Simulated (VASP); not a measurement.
A run of VASP 6.6.1 is set up as follows.

File POSCAR:

```
Si2C
1.0
    3.2107992482      0.0000000000      0.0000000000
   -1.6053996241      2.7806337154      0.0000000000
    0.0000000000      0.0000000000      8.8447487905
C Si
2 4
Direct
    0.0000000000      0.0000000000      0.9076288133
    0.0000000000      0.0000000000      0.0923711867
    0.6666666667      0.3333333333      0.5710225381
    0.3333333333      0.6666666667      0.1646860694
    0.6666666667      0.3333333333      0.8353139306
    0.3333333333      0.6666666667      0.4289774619
```

Contents of INCAR.step1:

```
SYSTEM = Si2C
ALGO     = Normal         ! electronic algorithm
EDIFF    = 1E-5           ! SCF threshold, eV
ENCUT    = 520            ! plane-wave cutoff, eV
GGA      = PE             ! functional
GGA_COMPAT= .FALSE.      
ISIF     = 2              ! what is computed and relaxed
ISMEAR   = -1             ! smearing method
LASPH    = .TRUE.         ! aspherical terms in the spheres
LCHARG   = .FALSE.        ! write CHGCAR
LREAL    = .FALSE.        ! projectors in reciprocal space
LWAVE    = .TRUE.         ! write WAVECAR
NBANDS   = 21             ! bands
NELM     = 120            ! most SCF steps
PREC     = Accurate       ! precision mode
SIGMA    = 0.02           ! smearing width, eV
```

Contents of INCAR.step2:

```
SYSTEM = Si2C
AEXX     = 0.75           ! exact-exchange fraction
ALGO     = Normal         ! electronic algorithm
EDIFF    = 1E-6           ! SCF threshold, eV
ENCUT    = 520            ! plane-wave cutoff, eV
GGA      = PE             ! functional
GGA_COMPAT= .FALSE.      
ISIF     = 2              ! what is computed and relaxed
ISMEAR   = -1             ! smearing method
ISTART   = 1            
LASPH    = .TRUE.         ! aspherical terms in the spheres
LCHARG   = .FALSE.        ! write CHGCAR
LHFCALC  = .TRUE.         ! exact exchange
LREAL    = .FALSE.        ! projectors in reciprocal space
LWAVE    = .FALSE.        ! write WAVECAR
NBANDS   = 21             ! bands
NELM     = 120            ! most SCF steps
PREC     = Accurate       ! precision mode
PRECFOCK = Normal       
SIGMA    = 0.02           ! smearing width, eV
```

KPOINTS

```
k-points
0
G
  6 6 2
  0 0 0
```

Potentials or basis: VASP PAW PBE potentials, release 64 (C, Si).

Launch:

```console
$ cat potpaw_PBE.64/C/POTCAR potpaw_PBE.64/Si/POTCAR > POTCAR
$ cp INCAR.step1 INCAR
$ mpirun -np 1 vasp_std > vasp.out
$ cp INCAR.step2 INCAR
$ mpirun -np 1 vasp_std > vasp.out
```

(1) What does it give for the pressure?

(2) Predict the largest force.

(3) Estimate the band gap on the k mesh.

Results:

(1) -9.1 GPa.

(2) 0.363 eV/Å.

(3) zero (bands 12 and 13 overlap by 4.58 eV).

Caveat: the k points lie up to 0.38 Å⁻¹ apart, too coarse for converged energies and pressures of a metal; the PAW data sets were made with another functional, which shifts forces and pressure a little.

Time and hardware: the VASP run behind this (6 atoms in its input) took 38 min (wall time) on one MPI rank of AMD EPYC 7R13 (Zen 3). The host was shared with other jobs.
